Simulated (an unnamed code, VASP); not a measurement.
# Sn3IrO8 in VASP and in the unnamed code

INCAR

```
SYSTEM = Sn3IrO8
  PREC = Accurate
  ENCUT = 700
  EDIFF = 1E-6
  ISMEAR = 0
  SIGMA = 0.05
  LREAL = .False.
  LASPH = .True.
  NELM = 200
  ALGO = Normal
  ISIF = 2
  LWAVE = .False.
  LCHARG = .False.
  ISPIN = 2
  MAGMOM = 5 0 0 0 0 0 0 0 0 0 0 0
  LORBIT = 11
  LMAXMIX = 4
  LDAU = .True.
  LDAUTYPE = 2
  LDAUL = 2 -1 -1
  LDAUU = 2 0 0
  LDAUJ = 0 0 0
  LDAUPRINT = 1
  GGA = PS
  NBANDS = 70
  GGA_COMPAT = .False.
```

File KPOINTS:

```
regular mesh
0
Gamma
  4 4 3
  0 0 0
```

File POSCAR:

```
Sn3IrO8
1.0
    4.7373500000      0.0000000000      0.0000000000
    0.0000000000      4.7373500000      0.0000000000
    0.0000000000      0.0000000000      6.3728000000
Ir Sn O
1 3 8
Direct
    1.0000000000      1.0000000000      0.0000000000
    1.0000000000      1.0000000000      0.5000000000
    0.5000000000      0.5000000000      0.2480852912
    0.5000000000      0.5000000000      0.7519147088
    0.2968981925      0.2968981925      0.0000000000
    0.3076883062      0.3076883062      0.5000000000
    0.1906566102      0.8093433898      0.2437520800
    0.1906566102      0.8093433898      0.7562479200
    0.7031018075      0.7031018075      0.0000000000
    0.6923116938      0.6923116938      0.5000000000
    0.8093433898      0.1906566102      0.2437520800
    0.8093433898      0.1906566102      0.7562479200
```

Input for the unnamed code:

```yaml
crystal:
  lattice:
    - [4.73735, 0.0, 0.0]
    - [0.0, 4.73735, 0.0]
    - [0.0, 0.0, 6.3728]
  atoms:
    - { symbol: Ir, position: [1.0, 1.0, 0.0], spin: 5.0 }
    - { symbol: Sn, position: [1.0, 1.0, 0.5] }
    - { symbol: Sn, position: [0.5, 0.5, 0.2480852912] }
    - { symbol: Sn, position: [0.5, 0.5, 0.7519147088] }
    - { symbol: O, position: [0.2968981925, 0.2968981925, 0.0] }
    - { symbol: O, position: [0.3076883062, 0.3076883062, 0.5] }
    - { symbol: O, position: [0.1906566102, 0.8093433898, 0.24375208] }
    - { symbol: O, position: [0.1906566102, 0.8093433898, 0.75624792] }
    - { symbol: O, position: [0.7031018075, 0.7031018075, 0.0] }
    - { symbol: O, position: [0.6923116938, 0.6923116938, 0.5] }
    - { symbol: O, position: [0.8093433898, 0.1906566102, 0.24375208] }
    - { symbol: O, position: [0.8093433898, 0.1906566102, 0.75624792] }
basis:
  ecutwfc: 420
  ecutrho_ratio: 4
kpoints:
  mp_grid: { grid: [4, 4, 3] }
hamiltonian:
  xc: pbesol
  hubbard: { sites: [{ site: 0, l: d, u_eff: 2.0 }] }
scf:
  occupations: { method: gaussian, width: 0.05 }
  lower_state_search: "off"
  max_iter: 150
output:
  forces: true
  stress: true
  eigenvalues: true
  populations: true
  hubbard: { sites: [{ site: 0, l: d }] }
magnetization:
  spin_polarized: true
```

Alike in both runs: task single point; functional PBEsol; k mesh 4 × 4 × 3; occupations gaussian, width 0.05 eV; collinear spin; Hubbard terms Ir d U = 2.0 eV.

|  | VASP | unnamed code |
| --- | --- | --- |
| version | VASP 6.6.1 | unnamed code |
| potentials or method | VASP PAW PBE potentials, release 64 (Ir_sv_GW, Sn_d, O) | scalar-relativistic, plane waves, PAW |
| plane-wave cutoff (eV) | 700 | 420 |
| valence electrons in the cell | 107 | 107 |

|  | VASP | unnamed code | unnamed code less VASP |
| --- | --- | --- | --- |
| gap on the k mesh at the Fermi level (eV) | 0.27 | 0.25 | -0.022 |
| least direct gap on the mesh (eV) | 0.36 | 0.44 | +0.085 |
| pressure (GPa) | -0.9 | -1.2 | -0.24 |
| traceless stress, the component that is largest in VASP (GPa) | 2.68 | 2.49 | -0.193 |
| rms of the force components (eV/Å) | 0.030 | 0.002 | -0.0282 |
| net moment per atom (μB) | 0.08 | 0.08 | 0.000 |
| size of the moment on the site where the two differ most (μB) | 0.69 | 0.46 | -0.229 |

VASP's potentials were made for PBE, not for PBEsol. Site moments also hang on the region over which each program counts them. The programs project onto different local orbitals, so the same U acts differently, and such runs can settle in different states. Atom by atom the forces differ by 0.031 eV/Å (rms over components).

Neither program's run includes spin-orbit coupling.

How long it took:

- unnamed code: 5.4 s of wall time on 8 threads of an Arm Neoverse V2, started by `dft run input.yaml --threads 8 --pin off --max-ram 16384MiB --backend cpu --events-out ev --progress --plain --runs-dir out`.

Each run was timed once on a shared host, so it is rough. A time includes anything else that the run computed. The unnamed code was a development build. These times show the scale of the cost.
